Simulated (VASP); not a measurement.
# Ti in VASP: single point with PBE+D3(BJ)

Aim: the single point of Ti with PBE+D3(BJ).

Program: VASP 6.6.1. These are calculated values, not measurements. Logs are shortened: lines on timing, memory, paths and dates and some standing lists are left out, and cuts for length are marked.

### 1 The cell of the first run

The cell holds a slab with vacuum, 6 atoms: a = 4.519 Å, b = 4.519 Å, c = 18.612 Å, α = 90.00°, β = 90.00°, γ = 120.00°.

### 2 Single point, PBE+D3(BJ)

The input, INCAR:

```
SYSTEM = Ti
PREC     = Accurate       ! precision mode
ENCUT    = 450            ! plane-wave cutoff, eV
EDIFF    = 1E-6           ! SCF threshold, eV
ISMEAR   = 0              ! smearing method
SIGMA    = 0.1            ! smearing width, eV
LREAL    = .FALSE.        ! projectors in reciprocal space
LASPH    = .TRUE.         ! aspherical terms in the spheres
NELM     = 300            ! most SCF steps
ALGO     = Normal         ! electronic algorithm
ISIF     = 2              ! what is computed and relaxed
LWAVE    = .FALSE.        ! write WAVECAR
LCHARG   = .FALSE.        ! write CHGCAR
LDIPOL   = .TRUE.       
IDIPOL   = 3            
DIPOL    = 0.5 0.5 0.496
GGA      = PE             ! functional
IVDW     = 12             ! dispersion correction
NBANDS   = 45             ! bands
GGA_COMPAT= .FALSE.      
NELMDL   = -8           
AMIX     = 0.1          
BMIX     = 1E-4         
AMIX_MAG = 0.4          
BMIX_MAG = 1E-4         
KPAR     = 4
```

The input, KPOINTS:

```
regular mesh
0
G
  9 9 1
  0 0 0
```

The input, POSCAR:

```
Ti
1.0
    4.5189557230      0.0000000000      0.0000000000
   -2.2594778615      3.9135304547      0.0000000000
    0.0000000000      0.0000000000     18.6121398715
Ti
6
Direct
    0.6666666667      0.3333333333      0.3760986135
    0.3333333333      0.6666666667      0.4256591681
    0.0000000000      0.0000000000      0.4752197227
    0.6666666667      0.3333333333      0.5220099192
    0.3333333333      0.6666666667      0.5600008085
    0.0000000000      0.0000000000      0.6172151150
```

Potentials or basis: VASP PAW PBE potentials, release 64 (Ti_sv).

The run is started by

```bash
> cat potpaw_PBE.64/Ti_sv/POTCAR > POTCAR
> mpirun -np 4 vasp_std > vasp.out
```

OUTCAR:

```text
SYSTEM = Ti
   PREC = Accurate
   ENCUT = 450
   EDIFF = 1E-6
   ISMEAR = 0
   LREAL = .FALSE.
   LASPH = .TRUE.
   NELM = 300
   ISIF = 2
   GGA = PE
   IVDW = 12
   NELMDL = -8
   AMIX = 0.1
   AMIX_MAG = 0.4
 IVDW          = 12

 ion  position               nearest neighbor table
   1  0.667  0.333  0.376-   4 2.72   2 2.77   2 2.77   2 2.77
   2  0.333  0.667  0.426-   5 2.50   3 2.77   1 2.77   1 2.77   3 2.77   3 2.77   1 2.77
   3  0.000  0.000  0.475-   6 2.64   4 2.75   4 2.75   4 2.75   2 2.77   2 2.77   2 2.77
   4  0.667  0.333  0.522-   5 2.70   5 2.70   5 2.70   1 2.72   3 2.75   3 2.75   3 2.75
   5  0.333  0.667  0.560-   2 2.50   4 2.70   4 2.70   4 2.70   6 2.82   6 2.82   6 2.82
   6  0.000  0.000  0.617-   3 2.64   5 2.82   5 2.82   5 2.82

  LATTYP: Found a hexagonal cell.
 ALAT       =     4.5189557230
 C/A-ratio  =     4.1186816186

  Lattice vectors:

 A1 = (   4.5189557230,   0.0000000000,   0.0000000000)
 A2 = (  -2.2594778615,   3.9135304547,   0.0000000000)
 A3 = (   0.0000000000,   0.0000000000,  18.6121398715)

Analysis of symmetry for initial positions (statically):
=====================================================================
 Subroutine PRICEL returns:
 Original cell was already a primitive cell.

 Routine SETGRP: Setting up the symmetry group for a
 hexagonal supercell.

 Subroutine GETGRP returns: Found  6 space group operations
 (whereof  6 operations were pure point group operations)
 out of a pool of 24 trial point group operations.

The static configuration has the point symmetry C_3v.

Analysis of symmetry for dynamics (positions and initial velocities):
=====================================================================
 Subroutine PRICEL returns:
 Original cell was already a primitive cell.

 Routine SETGRP: Setting up the symmetry group for a
 hexagonal supercell.

 Subroutine GETGRP returns: Found  6 space group operations
 (whereof  6 operations were pure point group operations)
 out of a pool of 24 trial point group operations.

The dynamic configuration has the point symmetry C_3v.

 Subroutine INISYM returns: Found  6 space group operations
 (whereof  6 operations are pure point group operations),
 and found     1 'primitive' translations

----------------------------------------------------------------------------------------

                                     Primitive cell

  volume of cell :     329.1570

  direct lattice vectors                    reciprocal lattice vectors
[... 94 lines left out ...]
   NUPDOWN=      -1.0000    fix difference up-down
   EMIN   =  10.00;   EMAX   =-10.00  energy-range for DOS
   EFERMI =   0.00;   METHOD = LEGACY
   ISMEAR =     0;   SIGMA  =   0.10  broadening in eV -4-tet -1-fermi 0-gaus
   EFERMI_NEDOS =   21; number of points for ismear=-14 and -15
   IALGO  =     38    algorithm
   IMIX   =      4    mixing-type and parameters
     AMIX     =   0.10;   BMIX     =  0.00
     AMIX_MAG =   0.40;   BMIX_MAG =  0.00
  volume/ion in A,a.u.               =      54.86       370.21
  Fermi-wavevector in a.u.,A,eV,Ry     =   0.986396  1.864018 13.238156  0.972977
  Thomas-Fermi vector in A             =   2.117774
   LORBIT       =      0    0 simple, 1 ext, 2 COOP (PROOUT), +10 PAW based schemes
   GGA     = PE    functional components
   LHFCALC =     F    Hartree Fock is set to
   AEXX    =    0.0000 exact exchange contribution
   IVDW    =    12    specifies the selected vdW correction
   LEPSILON=     F    determine dielectric tensor
   LRPA    =     F    only Hartree local field effects (RPA)
 non-spin polarized calculation
 Gauss-broadening in eV      SIGMA  =   0.10
  energy-cutoff  :      450.00
  volume of cell :      329.16
 maximum number of plane-waves:      7152
 NGX is ok and might be reduce to    32

 dipolmoment           0.000000      0.000000      0.000286 electrons x Angstroem

 number of electron      71.9999998 magnetization

 dipolmoment           0.000000      0.000000     -0.015113 electrons x Angstroem

 Free energy of the ion-electron system (eV)
  ---------------------------------------------------
  ext. energy  EPLUGINS =         0.00000000
  ---------------------------------------------------
  free energy    TOTEN  =       -41.84508109 eV

  energy without entropy =      -41.77911118  energy(sigma->0) =      -41.81209613

 E-fermi :   0.3354     XC(G=0):  -4.7254

 val. band max:        0.3282406777   @ k =   0.2222   0.0000   0.0000
 cond. band min:       0.3416421168   @ k =   0.3333   0.3333   0.0000
 fundamental gap:      0.0134014390
 Fermi energy:         0.3353804700

 k-point     1 :       0.0000    0.0000    0.0000
  band No.  band energies     occupation
      1     -56.6685      2.00000
      2     -56.6613      2.00000
      3     -56.0707      2.00000
      4     -55.9366      2.00000
      5     -55.8539      2.00000
      6     -55.7642      2.00000
[... 565 lines left out ...]
     44       1.7234      0.00000
     45       1.7699      0.00000

------------------------ aborting loop because EDIFF is reached ----------------------------------------

 vacuum level on the upper side and lower side of the slab       (xc-potential included)        -0.241        -0.080

 Edisp (eV)   -2.24007

 E8    (eV) :    -1.1196

  FORCE on cell =-STRESS in cart. coord.  units (eV):
  Direction    XX          YY          ZZ          XY          YZ          ZX
  --------------------------------------------------------------------------------------
  -------------------------------------------------------------------------------------
  Total      -4.03857    -4.03857    -0.86435     0.00000     0.00000    -0.00000
  in kB     -19.65781   -19.65781    -4.20725     0.00000     0.00000    -0.00000
  external pressure =      -14.51 kB  Pullay stress =        0.00 kB

 VOLUME and BASIS-vectors are now :
 -----------------------------------------------------------------------------
  energy-cutoff  :      450.00
  volume of cell :      329.16
      direct lattice vectors                 reciprocal lattice vectors
     4.518955723  0.000000000  0.000000000     0.221290064  0.127761878  0.000000000
    -2.259477862  3.913530455  0.000000000     0.000000000  0.255523756  0.000000000
     0.000000000  0.000000000 18.612139871     0.000000000  0.000000000  0.053728373

 POSITION                                       TOTAL-FORCE (eV/Angst)
 -----------------------------------------------------------------------------------
      2.25948      1.30451      7.00000         0.000000     -0.000000      0.066201
     -0.00000      2.60902      7.92243        -0.000000      0.000000      0.391560
      0.00000      0.00000      8.84486        -0.000000      0.000000     -0.443456
      2.25948      1.30451      9.71572         0.000000     -0.000000      0.001883
     -0.00000      2.60902     10.42281         0.000000     -0.000000      0.009206
      0.00000      0.00000     11.48769        -0.000000      0.000000     -0.025394
 -----------------------------------------------------------------------------------
    total drift:                                0.000000      0.000000      0.003027

  FREE ENERGIE OF THE ION-ELECTRON SYSTEM (eV)
  ---------------------------------------------------
  free  energy   TOTEN  =       -44.0851531207 eV

  energy  without entropy=      -44.0191832172  energy(sigma->0) =      -44.05216817

 vacuum level on the upper side and lower side of the slab         3.497         3.659
```

Run time: 4 min. Hardware: 4 MPI ranks of Intel Xeon Platinum 8259CL at 2.50GHz (Skylake/Cascade Lake), shared host; peak memory 0.42 GiB.

Results:

```
Free energy                : -44.0852 eV
Largest force              : 0.443 eV/Å
Band gap on the k mesh     : zero (bands 36 and 37 overlap by 0.26 eV)
Dispersion energy per atom : -0.373 eV
```

Forces in eV/Å, atoms in the order of the input:
```
Ti   0.000  0.000  0.066
Ti   0.000  0.000  0.392
Ti   0.000  0.000 -0.443
Ti   0.000  0.000  0.002
Ti   0.000  0.000  0.009
Ti   0.000  0.000 -0.025
```

Levels at points of the mesh, in eV from the Fermi level:
```tsv
k point	band 32	band 33	band 34	band 35	band 36	band 37	band 38	band 39	band 40	band 41
(0.00, 0.00, 0.00)	-0.74	-0.42	-0.42	-0.19	-0.19	-0.10	0.05	0.05	0.58	0.61
```
